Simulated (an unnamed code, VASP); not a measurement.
## Two plane-wave programs on Cd3HgTe4

The input INCAR:

```
SYSTEM = Cd3HgTe4
ALGO = Normal
EDIFF = 1E-6
ENCUT = 520
GGA = PE
ISIF = 2
ISMEAR = 0
LASPH = .True.
LCHARG = .False.
LREAL = .False.
LWAVE = .False.
NBANDS = 46
NELM = 60
PREC = Accurate
SIGMA = 0.01
```

The input KPOINTS:

```
k-points
0
Gamma
  6 6 6
  0 0 0
```

The input POSCAR:

```
Cd3HgTe4
1.0
    6.6293392000      0.0000000000      0.0000000000
    0.0000000000      6.6293392000      0.0000000000
    0.0000000000      0.0000000000      6.6293392000
Cd Hg Te
3 1 4
Direct
    0.0000000000      0.5000000000      0.5000000000
    0.5000000000      0.0000000000      0.5000000000
    0.5000000000      0.5000000000      0.0000000000
    0.0000000000      0.0000000000      0.0000000000
    0.7490520000      0.7490520000      0.2509480000
    0.7490520000      0.2509480000      0.7490520000
    0.2509480000      0.7490520000      0.7490520000
    0.2509480000      0.2509480000      0.2509480000
```

Input for the unnamed code:

```yaml
crystal:
  lattice:
    - [6.6293392, 0.0, 0.0]
    - [0.0, 6.6293392, 0.0]
    - [0.0, 0.0, 6.6293392]
  atoms:
    - { symbol: Cd, position: [0.0, 0.5, 0.5] }
    - { symbol: Cd, position: [0.5, 0.0, 0.5] }
    - { symbol: Cd, position: [0.5, 0.5, 0.0] }
    - { symbol: Hg, position: [0.0, 0.0, 0.0] }
    - { symbol: Te, position: [0.749052, 0.749052, 0.250948] }
    - { symbol: Te, position: [0.749052, 0.250948, 0.749052] }
    - { symbol: Te, position: [0.250948, 0.749052, 0.749052] }
    - { symbol: Te, position: [0.250948, 0.250948, 0.250948] }
basis:
  ecutwfc: 420
kpoints:
  mp_grid: { grid: [6, 6, 6] }
  band_path:
    path:
      - [[0.0, 0.0, 0.0], [0.0, 0.5, 0.0], [0.5, 0.5, 0.0], [0.0, 0.0, 0.0], [0.5, 0.5, 0.5], [0.0, 0.5, 0.0]]
      - [[0.5, 0.5, 0.5], [0.5, 0.5, 0.0]]
    npoints: 14
hamiltonian:
  xc: pbe
scf:
  occupations: { method: gaussian, width: 0.01 }
  n_extra_bands: 20
output:
  forces: true
  stress: true
  eigenvalues: true
  populations: true
  dos: { projected: true, de: 0.02, nscf_kmesh: { grid: [8, 8, 8] } }
  bader: true
  write_density: true
  write_potential: true
  elf: true
  volumetric_format: npy
```

Alike in both runs: task single point; functional PBE; k mesh 6 × 6 × 6; occupations gaussian, width 0.01 eV; no spin polarisation.

|  | VASP | unnamed code |
| --- | --- | --- |
| version | VASP 6.6.1 | unnamed code |
| potentials or method | VASP PAW PBE potentials, release 64 (Cd, Hg, Te) | scalar-relativistic, plane waves, PAW |
| plane-wave cutoff (eV) | 520 | 420 |
| valence electrons in the cell | 72 | 144 |

|  | VASP | unnamed code | unnamed code less VASP |
| --- | --- | --- | --- |
| gap on the k mesh at the Fermi level (eV) | 0.18 | 0.18 | +0.004 |
| least direct gap on the mesh (eV) | 0.18 | 0.18 | +0.004 |
| pressure (GPa) | 0.0 | 0.0 | -0.09 |

VASP's potentials hold 72 valence electrons a cell and the unnamed code's 144, so a difference there can come from the potentials and not from the codes.

Neither program's run includes spin-orbit coupling.

Time and hardware:

|  | unnamed code | VASP |
| --- | --- | --- |
| wall time | 36 s | not given |
| run on | 4 threads | 1 core |
| processor | AMD EPYC 9R45 (Zen 5) | Intel Xeon Platinum 8259CL (Skylake/Cascade Lake) |
| launch command | `dft run input.yaml --threads 4 --pin off --max-ram 8192MiB --backend cpu --events-out ev --progress --plain --runs-dir out` | `mpirun -np 1 vasp_std > vasp.out` |

Each time is that of a single run on a host shared with other jobs, which can slow it. A time includes anything else that the run computed. The unnamed code was a development build. These times show the scale of the cost.
